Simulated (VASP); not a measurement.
Here is a VASP 6.6.1 calculation.

File INCAR:

```
PREC = Accurate
ENCUT = 500
EDIFF = 1E-6
ISMEAR = -1
SIGMA = 0.1
LREAL = F
LASPH = T
NELM = 120
ALGO = Normal
ISIF = 2
LWAVE = F
LCHARG = F
GGA = PS
NBANDS = 20
GGA_COMPAT = F
```

KPOINTS

```
regular mesh
0
Gamma
  7 7 3
```

The input POSCAR:

```
Ga
1.0
    3.5700000000      0.0000000000      0.0000000000
    0.0000000000      3.5700000000      0.0000000000
    0.0000000000      0.0000000000      7.5580000000
Ga
2
Direct
    0.0000000000      0.5000000000      0.0839000000
    0.5000000000      0.0000000000      0.9161000000
```

Potentials or basis: VASP PAW PBE potentials, release 64 (Ga_d).

Command:

```sh
$ cat potpaw_PBE.64/Ga_d/POTCAR > POTCAR
$ mpirun -np 1 vasp_std > vasp.out
```

Predict the band gap on the k mesh.

zero (bands 13 and 14 overlap by 2.58 eV).

Predict the largest force.

0.319 eV/Å.

Forces on the atoms (eV/Å):
```
Ga   0.000  0.000 -0.319
Ga   0.000  0.000  0.319
```

Caveat: the PAW data sets were made with another functional, which shifts forces and pressure a little.

Timing: the PBEsol single point behind this (2 atoms in its input) needed 14 s on one MPI rank of Intel Xeon 6975P-C (Granite Rapids). The host was shared with other jobs, which can slow a run.
